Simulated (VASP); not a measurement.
Set up this calculation in VASP 6.6.1, as the native input.

```
Task                   : single point
Functional             : r2SCAN
Potentials or basis    : VASP PAW PBE potentials, release 64 (B_h, N_h)
Cutoff                 : 1460 eV
k mesh                 : 12 × 12 × 6
Occupations            : gaussian, width 0.05 eV
Spin                   : no spin polarisation
Dipole correction      : no
Further INCAR settings : ALGO = Normal; EDIFF = 1e-06; NBANDS = 16
```

Crystal: BN.

```xyz
4
Lattice="2.5440 0.0000 0.0668 -1.2720 2.2031 -0.0334 0.1105 0.0000 4.2077" Properties=species:S:1:pos:R:3 pbc="T T T"
B     1.3824    0.7344    4.2403
B     0.0552    1.4688    2.1030
N     1.3410    0.7344    2.6641
N     0.0138    1.4688    0.5268
```

This cell differs from its parent crystal: strain +0.0525 x Voigt [0, 0, 0, 0, 1, 0].

These files were run (other wordings do the same):

POSCAR

```
BN
1.0
    2.5439665232      0.0000000000      0.0667791212
   -1.2719832616      2.2031396355     -0.0333895606
    0.1104533045      0.0000000000      4.2077449317
B N
2 2
Direct
    0.6666666667      0.3333333333      0.9997995909
    0.3333333333      0.6666666667      0.4997995909
    0.6666666667      0.3333333333      0.6252004091
    0.3333333333      0.6666666667      0.1252004091
```

INCAR.step1

```
SYSTEM = BN
PREC = Accurate
ENCUT = 1460
ISMEAR = 0
SIGMA = 0.05
LREAL = .False.
LASPH = .True.
NELM = 120
NBANDS = 16
GGA = PE
ALGO = Normal
EDIFF = 1E-5
LWAVE = .True.
LCHARG = .False.
GGA_COMPAT = .False.
```

INCAR.step2

```
SYSTEM = BN
PREC = Accurate
ENCUT = 1460
EDIFF = 1E-6
ISMEAR = 0
SIGMA = 0.05
LREAL = .False.
LASPH = .True.
NELM = 120
ALGO = Normal
ISIF = 2
LWAVE = .False.
LCHARG = .False.
METAGGA = R2SCAN
LMIXTAU = .True.
NBANDS = 16
ISTART = 1
GGA_COMPAT = .False.
```

KPOINTS

```
regular mesh
0
Gamma
  12 12 6
  0 0 0
```

Potentials or basis: VASP PAW PBE potentials, release 64 (B_h, N_h).

The run is started by

```sh
$ cat potpaw_PBE.64/B_h/POTCAR potpaw_PBE.64/N_h/POTCAR > POTCAR
$ cp INCAR.step1 INCAR
$ mpirun -np 1 vasp_std > vasp.out
$ cp INCAR.step2 INCAR
$ mpirun -np 1 vasp_std > vasp.out
```

Results of the run:

```json
{
 "Pressure": "0.1 GPa",
 "Largest force": "0.128 eV/Å",
 "Band gap on the k mesh": "5.64 eV (least direct gap 8.82 eV)"
}
```

Caveat: the cell differs from its parent crystal (strain +0.0525 x Voigt [0, 0, 0, 0, 1, 0]); the PAW data sets were made with another functional, which shifts forces and pressure a little.

Run time: 7.2 min on 1 thread of Intel(R) Xeon(R) 6975P-C (Granite Rapids), on a shared host, peak memory 0.49 GiB.
